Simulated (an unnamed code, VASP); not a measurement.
**Two plane-wave programs on Si3Ru4**

The input INCAR:

```
SYSTEM = Si3Ru4
PREC = Accurate
ENCUT = 500
EDIFF = 1E-7
ISMEAR = 0
SIGMA = 0.2
LREAL = .FALSE.
LASPH = .TRUE.
NELM = 120
ALGO = Normal
ISIF = 3
LWAVE = .FALSE.
LCHARG = .FALSE.
GGA = PE
IBRION = 2
NSW = 36
EDIFFG = -0.08
GGA_COMPAT = .FALSE.
NELMIN = 4
```

File KPOINTS:

```
regular mesh
0
G
  3 3 3
  0 0 0
```

Contents of POSCAR:

```
Si3Ru4
1.0
    4.9550493300      0.0000000000      0.0000000000
    0.0000000000      4.9550493300      0.0000000000
    0.0000000000      0.0000000000      4.9550493300
Si Ru
3 4
Direct
    0.5000000000      0.0000000000      0.0000000000
    0.0000000000      0.5000000000      0.0000000000
    0.0000000000      0.0000000000      0.5000000000
    0.0000000000      0.5000000000      0.5000000000
    0.5000000000      0.0000000000      0.5000000000
    0.5000000000      0.5000000000      0.0000000000
    0.5000000000      0.5000000000      0.5000000000
```

Input for the unnamed code:

```yaml
crystal:
  lattice:
    - [4.95504933, 0.0, 0.0]
    - [0.0, 4.95504933, 0.0]
    - [0.0, 0.0, 4.95504933]
  atoms:
    - { symbol: Si, position: [0.5, 0.0, 0.0] }
    - { symbol: Si, position: [0.0, 0.5, 0.0] }
    - { symbol: Si, position: [0.0, 0.0, 0.5] }
    - { symbol: Ru, position: [0.0, 0.5, 0.5] }
    - { symbol: Ru, position: [0.5, 0.0, 0.5] }
    - { symbol: Ru, position: [0.5, 0.5, 0.0] }
    - { symbol: Ru, position: [0.5, 0.5, 0.5] }
basis:
  ecutwfc: 420
kpoints:
  mp_grid: { grid: [3, 3, 3] }
hamiltonian:
  xc: pbe
scf:
  occupations: { method: gaussian, width: 0.2 }
  lower_state_search: "off"
output:
  forces: true
  stress: true
  eigenvalues: true
relax:
  adjacent_minimum: "off"
  f_tol: 0.08
  max_steps: 16
  cell: { stress_tol: 0.8 }
```

Alike in both runs: task relaxation of cell and atoms; functional PBE; k mesh 3 × 3 × 3; occupations gaussian, width 0.2 eV; no spin polarisation.

|  | VASP | unnamed code |
| --- | --- | --- |
| version | VASP 6.6.1 | unnamed code |
| potentials or method | VASP PAW PBE potentials, release 64 (Si, Ru_pv), cutoff 500 eV | scalar-relativistic, plane waves, PAW |
| valence electrons in the cell | 68 | 76 |

|  | VASP | unnamed code | unnamed code less VASP |
| --- | --- | --- | --- |
| gap on the k mesh at the Fermi level, each at its own relaxed structure (eV) | none | none | - |
| relaxed volume (Å³/atom) | 16.95 | 16.95 | -0.004 |
| relaxed cell length with the largest relative difference (Å) | 4.914 | 4.914 | -0.0004 |

A gap of «none» marks a metal or a gap that the smearing closes. VASP's potentials hold 68 valence electrons a cell and the unnamed code's 76, so a difference there can come from the potentials and not from the codes.

The k mesh is coarse, so the values compare programs but aren't converged.

Cost of the runs:

|  | unnamed code | VASP |
| --- | --- | --- |
| wall time | 4.1 s | not given |
| run on | 1 thread | 1 core |
| processor | Intel Xeon Gold 6455B (Sapphire Rapids) | Intel Xeon Platinum 8259CL (Skylake/Cascade Lake) |
| launch command | `dft run input.yaml --threads 1 --pin off --max-ram 2560MiB --backend cpu --events-out ev --progress --plain --runs-dir out` | `mpirun -np 1 vasp_std > vasp.out` |

Each time is that of a single run on a shared host, so it is rough. The unnamed code's time covers its whole relaxation, of 4 steps. The unnamed code was a development build.
